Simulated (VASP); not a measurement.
**Zr2BeMo3: single point with PBE**

Crystal: Zr2BeMo3.

```
CELL_PARAMETERS angstrom
4.81605 0.00000 0.00000
-2.40802 4.17082 0.00000
0.00000 0.00000 5.34858
ATOMIC_POSITIONS crystal
Zr 0.33333 0.66667 0.00000
Zr 0.66667 0.33333 0.00000
Be 0.00000 0.00000 0.50000
Mo 0.33333 0.66667 0.50000
Mo 0.66667 0.33333 0.50000
Mo 0.00000 0.00000 0.00000
```

The cell was generated, and may not be a known phase.

```json
{"Program": "VASP 6.6.1", "Task": "single point", "Functional": "PBE", "Potentials or basis": "VASP PAW PBE potentials, release 64 (Zr_sv, Be, Mo_sv)", "Cutoff": "600 eV", "k mesh": "4 × 4 × 3", "Occupations": "gaussian, width 0.2 eV", "Spin": "no spin polarisation", "Dipole correction": "no", "Further INCAR settings": "ALGO = Normal; EDIFF = 1e-06; NBANDS = 43"}
```

The pressure is 0.1 GPa and the band gap on the k mesh is zero (bands 34 and 35 overlap by 0.58 eV).

Stress tensor (GPa, compression positive):
```
 0.31  0.00  0.00
 0.00  0.31  0.00
 0.00  0.00 -0.20
```

Levels at points of the mesh, in eV from the Fermi level:
```csv
k point,band 31,band 32,band 33,band 34,band 35,band 36,band 37,band 38
"(0.00, 0.00, 0.00)",-0.87,-0.87,-0.65,-0.26,-0.26,0.73,0.81,0.81
"(0.50, 0.00, 0.00)",-1.58,-1.16,-0.27,-0.18,0.36,0.50,0.64,0.67
```

Run time: 85 s on 1 thread of Intel Xeon 8481C (shared host), peak memory 0.27 GiB.

Caveat: the k points lie up to 0.39 Å⁻¹ apart, too coarse for converged energies and pressures of a metal.
